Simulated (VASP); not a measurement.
# WS2 in VASP: notebook

WS2 is run at these levels: PBE+D3(BJ); tasks: single point, relaxation of the atoms.

Everything below comes from runs of VASP 6.6.1. Logs are shortened: lines on timing, memory, paths and dates and some standing lists are left out, and cuts for length are marked.

## (1) The cell of the first run

The cell holds a slab with vacuum, 3 atoms: a = 3.184 Å, b = 3.184 Å, c = 23.119 Å, α = 90.00°, β = 90.00°, γ = 120.00°.

## (2) Single point, PBE+D3(BJ)

Contents of INCAR:

```
SYSTEM = WS2
  PREC = Accurate
  ENCUT = 520
  EDIFF = 1E-6
  ISMEAR = 0
  SIGMA = 0.05
  LREAL = .FALSE.
  LASPH = .TRUE.
  NELM = 100
  ALGO = Normal
  ISIF = 2
  LWAVE = .FALSE.
  LCHARG = .FALSE.
  LDIPOL = .TRUE.
  IDIPOL = 3
  DIPOL = 0.5 0.5 0.500
  GGA = PE
  IVDW = 12
  NBANDS = 20
```

Contents of KPOINTS:

```
regular mesh
0
G
  12 12 1
  0 0 0
```

Contents of POSCAR:

```
WS2
1.0
    3.1835163600      0.0000000000      0.0000000000
   -1.5917581800      2.7570060400      0.0000000000
    0.0000000000      0.0000000000     23.1189237369
S W
2 1
Direct
    0.6666666700      0.3333333400      0.4325460871
    0.6666666700      0.3333333400      0.5674539129
    0.3333333300      0.6666666600      0.5000000000
```

Potentials or basis: VASP PAW PBE potentials, release 64 (S, W_sv).

Started as:

```
cat potpaw_PBE.64/S/POTCAR potpaw_PBE.64/W_sv/POTCAR > POTCAR
mpirun -np 1 vasp_std > vasp.out
```

OUTCAR:

```text
SYSTEM = WS2
   PREC = Accurate
   ENCUT = 520
   EDIFF = 1E-6
   ISMEAR = 0
   LREAL = .FALSE.
   LASPH = .TRUE.
   NELM = 100
   ISIF = 2
   GGA = PE
   IVDW = 12
 IVDW          = 12

 ion  position               nearest neighbor table
   1  0.667  0.333  0.433-   3 2.41   3 2.41   3 2.41
   2  0.667  0.333  0.567-   3 2.41   3 2.41   3 2.41
   3  0.333  0.667  0.500-   1 2.41   2 2.41   1 2.41   2 2.41   1 2.41   2 2.41

  LATTYP: Found a hexagonal cell.
 ALAT       =     3.1835163600
 C/A-ratio  =     7.2620715971

  Lattice vectors:

 A1 = (   3.1835163600,   0.0000000000,   0.0000000000)
 A2 = (  -1.5917581800,   2.7570060400,   0.0000000000)
 A3 = (   0.0000000000,   0.0000000000,  23.1189237369)

Analysis of symmetry for initial positions (statically):
=====================================================================
 Subroutine PRICEL returns:
 Original cell was already a primitive cell.

 Routine SETGRP: Setting up the symmetry group for a
 hexagonal supercell.

 Subroutine GETGRP returns: Found 12 space group operations
 (whereof 12 operations were pure point group operations)
 out of a pool of 24 trial point group operations.

The static configuration has the point symmetry D_3h.

Analysis of symmetry for dynamics (positions and initial velocities):
=====================================================================
 Subroutine PRICEL returns:
 Original cell was already a primitive cell.

 Routine SETGRP: Setting up the symmetry group for a
 hexagonal supercell.

 Subroutine GETGRP returns: Found 12 space group operations
 (whereof 12 operations were pure point group operations)
 out of a pool of 24 trial point group operations.

The dynamic configuration has the point symmetry D_3h.

 Subroutine INISYM returns: Found 12 space group operations
 (whereof 12 operations are pure point group operations),
 and found     1 'primitive' translations

----------------------------------------------------------------------------------------

                                     Primitive cell

  volume of cell :     202.9142

  direct lattice vectors                    reciprocal lattice vectors
     3.183516360  0.000000000  0.000000000     0.314118065  0.181356150  0.000000000
    -1.591758180  2.757006040  0.000000000     0.000000000  0.362712299  0.000000000
     0.000000000  0.000000000 23.118923737     0.000000000  0.000000000  0.043254609

  length of vectors
     3.183516360  3.183516359 23.118923737     0.362712299  0.362712299  0.043254609

  position of ions in fractional coordinates (direct lattice)
     0.666666670  0.333333340  0.432546087
     0.666666670  0.333333340  0.567453913
     0.333333330  0.666666660  0.500000000

  ion indices of the primitive-cell ions
   primitive index   ion index
                 1           1
                 2           2
                 3           3

----------------------------------------------------------------------------------------

 KPOINTS: regular mesh

Automatic generation of k-mesh.
 Grid dimensions read from file:
 generate k-points for:   12   12    1

 Generating k-lattice:

  Cartesian coordinates                     Fractional coordinates (reciprocal lattice)
     0.026176505  0.015113012  0.000000000     0.083333333  0.000000000  0.000000000
     0.000000000  0.030226025  0.000000000     0.000000000  0.083333333  0.000000000
     0.000000000  0.000000000  0.043254609     0.000000000  0.000000000  1.000000000

  Length of vectors
     0.030226025  0.030226025  0.043254609

  Shift w.r.t. Gamma in fractional coordinates (k-lattice)
     0.000000000  0.000000000  0.000000000

 Subroutine IBZKPT returns following result:
 ===========================================

 Found     19 irreducible k-points:

 Following reciprocal coordinates:
            Coordinates               Weight
  0.000000  0.000000  0.000000      1.000000
  0.083333  0.000000  0.000000      6.000000
  0.166667  0.000000  0.000000      6.000000
  0.250000  0.000000  0.000000      6.000000
  0.333333  0.000000  0.000000      6.000000
  0.416667 -0.000000  0.000000      6.000000
[... 11 lines left out ...]
  0.333333  0.250000  0.000000     12.000000
  0.333333  0.333333  0.000000      2.000000
   k-points           NKPTS =     19   k-points in BZ     NKDIM =     19   number of bands    NBANDS=     20
   number of dos      NEDOS =    301   number of ions     NIONS =      3
   total plane-waves  NPLWV = 103680
   dimension x,y,z NGX =    24 NGY =   24 NGZ =  180
   dimension x,y,z NGXF=    48 NGYF=   48 NGZF=  360
   ions per type =               2   1
   NGX,Y,Z   is equivalent  to a cutoff of  12.53, 12.53, 12.94 a.u.
   NGXF,Y,Z  is equivalent  to a cutoff of  25.07, 25.07, 25.89 a.u.
 SYSTEM =  WS2
   PREC   = accura    normal or accurate (medium, high low for compatibility)
   ISTART =      0    job   : 0-new  1-cont  2-samecut
   ICHARG =      2    charge: 1-file 2-atom 10-const
   ISPIN  =      1    spin polarized calculation?
   LNONCOLLINEAR =      F non collinear calculations
   LSORBIT =      F    spin-orbit coupling
   LASPH  =      T    aspherical Exc in radial PAW
   ENCUT  =  520.0 eV  38.22 Ry    6.18 a.u.   5.92  5.92 42.99*2*pi/ulx,y,z
   NELM   =    100;   NELMIN=  2; NELMDL= -5     # of ELM steps
   EDIFF  = 0.1E-05   stopping-criterion for ELM
   LREAL  =      F    real-space projection
   EDIFFG = 0.1E-04   stopping-criterion for IOM
   NSW    =      0    number of steps for IOM
   IBRION =     -1    ionic relax: 0-MD 1-quasi-New 2-CG
   NFREE  =      0    steps in history (QN), initial steepest desc. (CG)
   ISIF   =      2    stress and relaxation
   ISYM   =      2    0-nonsym 1-usesym 2-fastsym
   POTIM  = 0.5000    time-step for ionic-motion
   TEBEG  =    0.0;   TEEND  =   0.0 temperature during run
   PSTRESS=    0.0 pullay stress
   NELECT =      26.0000    total number of electrons
   NUPDOWN=      -1.0000    fix difference up-down
   EMIN   =  10.00;   EMAX   =-10.00  energy-range for DOS
   EFERMI =   0.00;   METHOD = LEGACY
   ISMEAR =     0;   SIGMA  =   0.05  broadening in eV -4-tet -1-fermi 0-gaus
   EFERMI_NEDOS =   21; number of points for ismear=-14 and -15
   IALGO  =     38    algorithm
   IMIX   =      4    mixing-type and parameters
     AMIX     =   0.40;   BMIX     =  1.00
     AMIX_MAG =   1.60;   BMIX_MAG =  1.00
  volume/ion in A,a.u.               =      67.64       456.44
  Fermi-wavevector in a.u.,A,eV,Ry     =   0.825332  1.559651  9.267911  0.681172
  Thomas-Fermi vector in A             =   1.937172
   LORBIT       =      0    0 simple, 1 ext, 2 COOP (PROOUT), +10 PAW based schemes
   GGA     = PE    functional components
   LHFCALC =     F    Hartree Fock is set to
   AEXX    =    0.0000 exact exchange contribution
   IVDW    =    12    specifies the selected vdW correction
   LEPSILON=     F    determine dielectric tensor
   LRPA    =     F    only Hartree local field effects (RPA)
 non-spin polarized calculation
 Gauss-broadening in eV      SIGMA  =   0.05
  energy-cutoff  :      520.00
  volume of cell :      202.91
 maximum number of plane-waves:      5500
 NGX is ok and might be reduce to    24
   NGX = 11   NGY = 11   NGZ = 85

 number of electron      26.0000001 magnetization

 dipolmoment           0.000000      0.000000      0.000000 electrons x Angstroem

 Free energy of the ion-electron system (eV)
  ---------------------------------------------------
  ext. energy  EPLUGINS =         0.00000000
  ---------------------------------------------------
  free energy    TOTEN  =       -23.67054591 eV

  energy without entropy =      -23.67054591  energy(sigma->0) =      -23.67054591

 E-fermi :  -2.0051     XC(G=0):  -3.3506

 val. band max:       -2.4145584339   @ k =   0.3333   0.3333   0.0000
 cond. band min:      -0.6167738718   @ k =   0.3333   0.3333   0.0000
 fundamental gap:      1.7977845621
 Fermi energy:        -2.0050768974

 k-point     1 :       0.0000    0.0000    0.0000
  band No.  band energies     occupation
      1     -76.4273      2.00000
      2     -40.6642      2.00000
      3     -40.5192      2.00000
      4     -40.5192      2.00000
      5     -17.1851      2.00000
      6     -15.5195      2.00000
[... 12 lines left out ...]
     19       2.9441      0.00000
     20       3.1641      0.00000

 k-point     2 :       0.0833    0.0000    0.0000
  band No.  band energies     occupation
      1     -76.4262      2.00000
      2     -40.6601      2.00000
      3     -40.5419      2.00000
      4     -40.5245      2.00000
      5     -17.0707      2.00000
      6     -15.4785      2.00000
[... 12 lines left out ...]
     19       3.0821      0.00000
     20       3.4767      0.00000

 k-point     3 :       0.1667    0.0000    0.0000
  band No.  band energies     occupation
      1     -76.4231      2.00000
      2     -40.6489      2.00000
      3     -40.6037      2.00000
      4     -40.5389      2.00000
      5     -16.7448      2.00000
      6     -15.3622      2.00000
[... 12 lines left out ...]
     19       3.4817      0.00000
     20       4.0337      0.00000

 k-point     4 :       0.2500    0.0000    0.0000
  band No.  band energies     occupation
      1     -76.4190      2.00000
      2     -40.6870      2.00000
      3     -40.6336      2.00000
      4     -40.5585      2.00000
      5     -16.2612      2.00000
      6     -15.1914      2.00000
[... 12 lines left out ...]
     19       4.1017      0.00000
     20       4.6740      0.00000

 k-point     5 :       0.3333    0.0000    0.0000
  band No.  band energies     occupation
      1     -76.4148      2.00000
      2     -40.7692      2.00000
      3     -40.6182      2.00000
      4     -40.5781      2.00000
      5     -15.7150      2.00000
      6     -15.0039      2.00000
[... 12 lines left out ...]
     19       4.7939      0.00000
     20       4.8904      0.00000

 k-point     6 :       0.4167   -0.0000    0.0000
  band No.  band energies     occupation
      1     -76.4118      2.00000
      2     -40.8286      2.00000
      3     -40.6069      2.00000
      4     -40.5923      2.00000
      5     -15.2553      2.00000
      6     -14.8535      2.00000
[... 12 lines left out ...]
     19       5.1577      0.00000
     20       5.2399      0.00000

 k-point     7 :       0.5000    0.0000    0.0000
  band No.  band energies     occupation
      1     -76.4106      2.00000
      2     -40.8501      2.00000
      3     -40.6028      2.00000
      4     -40.5975      2.00000
      5     -15.0690      2.00000
      6     -14.7950      2.00000
[... 12 lines left out ...]
     19       5.2768      0.00000
     20       5.5133      0.00000
[... 162 lines left out ...]
 k-point    15 :       0.3333    0.1667    0.0000
  band No.  band energies     occupation
      1     -76.4106      2.00000
      2     -40.8089      2.00000
      3     -40.6403      2.00000
      4     -40.6028      2.00000
      5     -15.0915      2.00000
      6     -14.7761      2.00000
[... 12 lines left out ...]
     19       5.8210      0.00000
     20       6.0417      0.00000

 k-point    16 :       0.4167    0.1667    0.0000
  band No.  band energies     occupation
      1     -76.4097      2.00000
      2     -40.8232      2.00000
      3     -40.6494      2.00000
      4     -40.5992      2.00000
      5     -14.9277      2.00000
      6     -14.7197      2.00000
[... 12 lines left out ...]
     19       6.2090      0.00000
     20       6.7688      0.00000

 k-point    17 :       0.2500    0.2500    0.0000
  band No.  band energies     occupation
      1     -76.4106      2.00000
      2     -40.7893      2.00000
      3     -40.6604      2.00000
      4     -40.6028      2.00000
      5     -15.0989      2.00000
      6     -14.7697      2.00000
[... 12 lines left out ...]
     19       5.6255      0.00000
     20       6.0434      0.00000

 k-point    18 :       0.3333    0.2500    0.0000
  band No.  band energies     occupation
      1     -76.4091      2.00000
      2     -40.7933      2.00000
      3     -40.6937      2.00000
      4     -40.5972      2.00000
      5     -14.8460      2.00000
      6     -14.6735      2.00000
[... 12 lines left out ...]
     19       5.3514      0.00000
     20       6.7147      0.00000

 k-point    19 :       0.3333    0.3333    0.0000
  band No.  band energies     occupation
      1     -76.4085      2.00000
      2     -40.7672      2.00000
      3     -40.7337      2.00000
      4     -40.5951      2.00000
      5     -14.7541      2.00000
      6     -14.6327      2.00000
[... 12 lines left out ...]
     19       4.6799      0.00000
     20       6.9317      0.00000

------------------------ aborting loop because EDIFF is reached ----------------------------------------

 vacuum level on the upper side and lower side of the slab       (xc-potential included)        -0.010        -0.010

 Edisp (eV)   -0.91879

 E8    (eV) :    -0.4132

  FORCE on cell =-STRESS in cart. coord.  units (eV):
  Direction    XX          YY          ZZ          XY          YZ          ZX
  --------------------------------------------------------------------------------------
  -------------------------------------------------------------------------------------
  Total      -0.56883    -0.56883     0.48243     0.00000     0.00000     0.00000
  in kB      -4.49140    -4.49140     3.80920     0.00000     0.00000     0.00000
  external pressure =       -1.72 kB  Pullay stress =        0.00 kB

 VOLUME and BASIS-vectors are now :
 -----------------------------------------------------------------------------
  energy-cutoff  :      520.00
  volume of cell :      202.91
      direct lattice vectors                 reciprocal lattice vectors
     3.183516360  0.000000000  0.000000000     0.314118065  0.181356150  0.000000000
    -1.591758180  2.757006040  0.000000000     0.000000000  0.362712299  0.000000000
     0.000000000  0.000000000 23.118923737     0.000000000  0.000000000  0.043254609

 POSITION                                       TOTAL-FORCE (eV/Angst)
 -----------------------------------------------------------------------------------
      1.59176      0.91900     10.00000        -0.000000     -0.000000     -0.164318
      1.59176      0.91900     13.11892        -0.000000     -0.000000      0.164318
      0.00000      1.83800     11.55946         0.000000      0.000000      0.000000
 -----------------------------------------------------------------------------------
    total drift:                               -0.000000      0.000002      0.000000

  FREE ENERGIE OF THE ION-ELECTRON SYSTEM (eV)
  ---------------------------------------------------
  free  energy   TOTEN  =       -24.5893377177 eV

  energy  without entropy=      -24.5893377177  energy(sigma->0) =      -24.58933772

 vacuum level on the upper side and lower side of the slab         3.258         3.258
```

Run time: 3.5 min. Hardware: 1 thread of AMD EPYC 7R43 (Zen 3), shared host; peak memory 0.31 GiB.

What came out:

- Free energy: -24.5893 eV
- Largest force: 0.164 eV/Å
- Band gap on the k mesh: 1.80 eV
- Dispersion energy per atom: -0.306 eV

Forces in eV/Å, atoms in the order of the input:
```
S    0.000  0.000 -0.164
S    0.000  0.000  0.164
W    0.000  0.000  0.000
```

Caveat: spin-orbit coupling is left out, which moves the levels of the heavy elements.

## (3) Relaxation of the atoms, PBE+D3(BJ)

This run uses another cell than the first one.

Contents of INCAR:

```
  ALGO = Normal
  DIPOL = 0.5 0.5 0.500
  EDIFF = 1E-6
  EDIFFG = -0.04
  ENCUT = 520
  GGA = PE
  IBRION = 2
  IDIPOL = 3
  ISIF = 2
  ISMEAR = 0
  IVDW = 12
  LASPH = T
  LCHARG = F
  LDIPOL = T
  LREAL = F
  LWAVE = F
  NELM = 60
  NSW = 60
  PREC = Accurate
  SIGMA = 0.05
```

Contents of KPOINTS:

```
k-points
0
Gamma
  9 9 1
```

Contents of POSCAR:

```
WS2
1.0
    3.1593423848      0.0000000000      0.0000000000
   -1.5796711924      2.7360707645      0.0000000000
    0.0000000000      0.0000000000     23.1521405912
S W
2 1
Direct
    0.6666666667      0.3333333333      0.4319255043
    0.6666666667      0.3333333333      0.5680744957
    0.3333333333      0.6666666667      0.4999999995
```

Potentials or basis: VASP PAW PBE potentials, release 64 (S, W_sv).

Started as:

```
cat potpaw_PBE.64/S/POTCAR potpaw_PBE.64/W_sv/POTCAR > POTCAR
mpirun -np 1 vasp_std > vasp.out
```

Run time: 2 min. Hardware: 1 thread of AMD EPYC 7R43 (Zen 3), shared host; peak memory 0.29 GiB.

Results (log left out):

```yaml
Free_energy: -24.5960 eV
Largest_force_after_relaxing: 0.004 eV/Å
Band_gap_on_the_k_mesh: 1.92 eV
Dispersion_energy_per_atom: -0.310 eV
```

Forces on the atoms (eV/Å):
```
S    0.000  0.000 -0.004
S    0.000  0.000  0.004
W    0.000  0.000  0.000
```

Final structure:
```
CELL_PARAMETERS angstrom
3.15934 0.00000 0.00000
-1.57967 2.73607 0.00000
0.00000 0.00000 23.15214
ATOMIC_POSITIONS crystal
S 0.66667 0.33333 0.43193
S 0.66667 0.33333 0.56807
W 0.33333 0.66667 0.50000
```

Levels at points of the mesh, in eV from the valence-band top:
```
           k point  band 11  band 12  band 13  band 14  band 15  band 16
(0.00, 0.00, 0.00)    -1.57    -1.57    -0.14     2.94     2.94     3.07
```

Caveat: the relaxation stopped at its first step, so nothing moved; spin-orbit coupling is left out, which moves the levels of the heavy elements.
